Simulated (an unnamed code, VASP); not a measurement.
## Two plane-wave programs on Ti3Al

```
Ti Al
1.0
     2.92974    0.00000    0.00000
    -1.46487    2.53723    0.00000
     0.00000    0.00000    9.23153
Ti Al
3 1
Direct
  0.63416 0.42213 0.00000
  0.34360 0.63863 0.75046
  0.34360 0.63863 0.24954
  0.68792 0.27528 0.50000
```

Change from the starting cell: mode 4 frozen in at -0.225 Å and mode 5 at +0.225 Å (largest displacements).

Alike in both runs: task single point; functional PBE; k mesh 15 × 15 × 6; occupations gaussian, width 0.15 eV; no spin polarisation.

```csv
,VASP,unnamed code
version,VASP 6.6.1,unnamed code
potentials or method,"VASP PAW PBE potentials, release 64 (Ti_sv, Al)","scalar-relativistic, plane waves, PAW"
plane-wave cutoff (eV),550,520
valence electrons in the cell,39,39
```

VASP gave:

| Item | Value |
| --- | --- |
| gap on the k mesh at the Fermi level (eV) | none |
| pressure (GPa) | -0.4 |
| traceless stress, the component that is largest in VASP (GPa) | -1.47 |
| rms of the force components (eV/Å) | 0.231 |

Question: What did the unnamed code give for the same quantities?

Answer: gap on the k mesh at the Fermi level (eV): none; pressure (GPa): -0.3; traceless stress, the component that is largest in VASP (GPa): -1.47; rms of the force components (eV/Å): 0.230.

Atom by atom the forces differ by 0.002 eV/Å (rms over components). A gap of «none» marks a metal or a gap that the smearing closes.

Run times:

|  | VASP | unnamed code |
| --- | --- | --- |
| wall time | not given | 72 s |
| run on | 8 cores (one MPI rank each) | 2 threads |
| processor | AMD EPYC 9R45 (Zen 5) | Arm Neoverse N1 |
| launch command | `mpirun -np 8 vasp_std > vasp.out` | `dft run input.yaml --threads 2 --pin off --max-ram 4096MiB --backend cpu --events-out ev --progress --plain --runs-dir out` |

Each time is that of a single run on a shared host, so it is rough. A time includes anything else that the run computed. The unnamed code was a development build.
